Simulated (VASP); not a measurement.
Set up this calculation in VASP 6.6.1, as the native input.

```yaml
Task: single point
Functional: revPBE
Potentials_or_basis: VASP PAW PBE potentials, release 64 (Cd, P)
Cutoff: 500 eV
k_mesh: 12 × 12 × 12
Occupations: gaussian, width 0.1 eV
Spin: no spin polarisation
Dipole_correction: no
Further_INCAR_settings: ALGO = Normal; EDIFF = 1e-06; NBANDS = 22
```

The structure of Cd2P lies in POSCAR:

```
Cd2P
1.0
    0.0000000000      3.2812320632      3.2812320632
    3.2812320632      0.0000000000      3.2812320632
    3.2812320632      3.2812320632      0.0000000000
Cd P
2 1
Direct
    0.2500000000      0.2500000000      0.2500000000
    0.7500000000      0.7500000000      0.7500000000
    0.5000000000      0.5000000000      0.5000000000
```

The input as run:

INCAR

```
PREC     = Accurate       # precision mode
ENCUT    = 500            # plane-wave cutoff, eV
EDIFF    = 1E-6           # SCF threshold, eV
ISMEAR   = 0              # smearing method
SIGMA    = 0.1            # smearing width, eV
LREAL    = F              # projectors in reciprocal space
LASPH    = T              # aspherical terms in the spheres
NELM     = 120            # most SCF steps
ALGO     = Normal         # electronic algorithm
ISIF     = 2              # what is computed and relaxed
LWAVE    = F              # write WAVECAR
LCHARG   = F              # write CHGCAR
GGA      = RE             # functional
NBANDS   = 22             # bands
GGA_COMPAT= F
```

KPOINTS

```
Automatic mesh
0
Gamma
  12 12 12
```

Potentials or basis: VASP PAW PBE potentials, release 64 (Cd, P).

Command:

```sh
$ cat potpaw_PBE.64/Cd/POTCAR potpaw_PBE.64/P/POTCAR > POTCAR
$ mpirun -np 1 vasp_std > vasp.out
```

Results of the run:

- Pressure: 1.7 GPa
- Band gap on the k mesh: zero (an odd number of electrons rules out a gap without spin polarisation)

Caveat: the PAW data sets were made with another functional, which shifts forces and pressure a little.

Wall time 96 s on 1 thread of Intel(R) Xeon(R) Processor (Emerald Rapids), with other jobs on the host, peak memory 0.26 GiB.
